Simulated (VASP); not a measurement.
The system is Al3Si2I.

```xyz
6
Lattice="5.1603 0.0000 0.0000 -2.5801 4.4689 0.0000 0.0000 0.0000 5.2684" Properties=species:S:1:pos:R:3 pbc="T T T"
Al    3.0172    0.0000    0.0000
Al   -1.5086    2.6130    0.0000
Al    1.0715    1.8560    0.0000
Si    0.0000    2.9793    1.3923
Si    2.5801    1.4896    3.8762
I     0.0000    0.0000    0.0000
```

The cell was generated, and may not be a known phase.

| Item | Value |
| --- | --- |
| Program | VASP 6.6.1 |
| Task | relaxation of cell and atoms |
| Functional | PBE |
| Potentials or basis | VASP PAW PBE potentials, release 64 (Al, Si, I) |
| Cutoff | 500 eV |
| k mesh | 3 × 3 × 2 |
| Occupations | gaussian, width 0.15 eV |
| Spin | no spin polarisation |

At the start: pressure 58.2 GPa; volume 20.25 Å³/atom.

Problem. Where does the relaxation end?

Solution. Over 17 steps the energy falls by 1895.9 meV/atom and the volume is 34.99 Å³/atom (+72.8 %); space group P321 (No. 150, to 0.1 Å) before and after.

The path:
```
step  energy change (eV)  largest force (eV/Å)  pressure (GPa)  volume (Å³)
   1              0.0000                8.4501           58.16       121.49
   2             -6.9893                2.5943           -5.62       298.41
   3            -10.8649                1.4230           -1.13       192.68
   4            -10.8753                1.3526           -0.82       191.05
   5            -10.8832                1.2364           -0.31       188.51
   6            -11.1686                0.7212            0.17       187.95
   7            -11.3083                0.0513            1.08       186.75
   8            -11.3084                0.0897            1.14       186.67
   9            -11.3314                0.2037           -0.08       193.47
  10            -11.3316                0.1813            0.01       192.91
  11            -11.3361                0.1532            0.03       193.78
  12            -11.3472                0.0863            0.08       196.42
  13            -11.3579                0.1039            0.17       201.77
  14            -11.3633                0.0861            0.02       203.70
  15            -11.3695                0.1115           -0.34       208.89
  16            -11.3733                0.0839           -0.21       209.33
  17            -11.3755                0.0462           -0.03       209.92
```

Final structure:
```yaml
crystal:
  lattice:
    - [6.58519, 0.00000, 0.00000]
    - [-3.29260, 5.70294, 0.00000]
    - [0.00000, 0.00000, 5.58958]
  atoms:
    - { symbol: Al, position: [0.56057, 0.00000, 0.00000] }
    - { symbol: Al, position: [0.00000, 0.56057, 0.00000] }
    - { symbol: Al, position: [0.43943, 0.43943, 0.00000] }
    - { symbol: Si, position: [0.33333, 0.66667, 0.25469] }
    - { symbol: Si, position: [0.66667, 0.33333, 0.74531] }
    - { symbol: I, position: [0.00000, 0.00000, 0.00000] }
```

Caveat: the k points lie up to 0.56 Å⁻¹ apart in the final cell; the volume moved by over 15 % at a fixed basis, so the end points are rough; the relaxation stopped at a loose force limit of 0.08 eV/Å, so its end isn't a converged minimum.

The PBE cell relaxation behind this (6 atoms in its input) took 6.9 min on one MPI rank of Intel Xeon 8481C. The command was `mpirun -np 1 vasp_std > vasp.out`. The host was shared with other jobs, which can slow a run.
